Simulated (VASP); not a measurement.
Wanted: the native input for a VASP 6.6.1 run.

| Item | Value |
| --- | --- |
| Task | single point |
| Functional | PBE |
| Potentials or basis | VASP PAW PBE potentials, release 64 (Pb_d) |
| Cutoff | 500 eV |
| k mesh | 14 × 14 × 14 |
| Occupations | gaussian, width 0.05 eV |
| Spin | non-collinear spin, zero start, spin-orbit coupling |
| Starting moments | [[0.0, 0.0, 0.0]] μB |
| Dipole correction | no |
| Further INCAR settings | ALGO = Normal; EDIFF = 1e-06; NBANDS = 25 |

The structure of Pb lies in POSCAR:

```
Pb
1.0
    0.0000000000      2.5212292213      2.5212292213
    2.5212292213      0.0000000000      2.5212292213
    2.5212292213      2.5212292213      0.0000000000
Pb
1
Direct
    0.0000000000      0.0000000000      0.0000000000
```

These files were run (other wordings do the same):

INCAR

```
SYSTEM = Pb
PREC = Accurate ; ENCUT = 500
EDIFF = 1E-6 ; ISMEAR = 0
SIGMA = 0.05 ; LREAL = .False.
LASPH = .True. ; NELM = 200
ALGO = Normal ; ISIF = 2
LWAVE = .False. ; LCHARG = .False.
MAGMOM = 0 0 0 ; LORBIT = 11
LSORBIT = .True. ; GGA_COMPAT = .False.
LORBMOM = .True. ; GGA = PE
NBANDS = 25
```

KPOINTS

```
Automatic mesh
0
Gamma
  14 14 14
  0 0 0
```

Potentials or basis: VASP PAW PBE potentials, release 64 (Pb_d).

The run is started by

```bash
$ cat potpaw_PBE.64/Pb_d/POTCAR > POTCAR
$ mpirun -np 1 vasp_ncl > vasp.out
```

Results of the run:

```json
{"Pressure": "0.0 GPa", "Net moment": "0.00 μB per cell", "Valence electrons inside the program's atomic spheres": "Pb 11.95"}
```

Run time: 3.1 min on 1 thread of Oxide Virtual Turin-like Processor (shared host), peak memory 0.28 GiB.
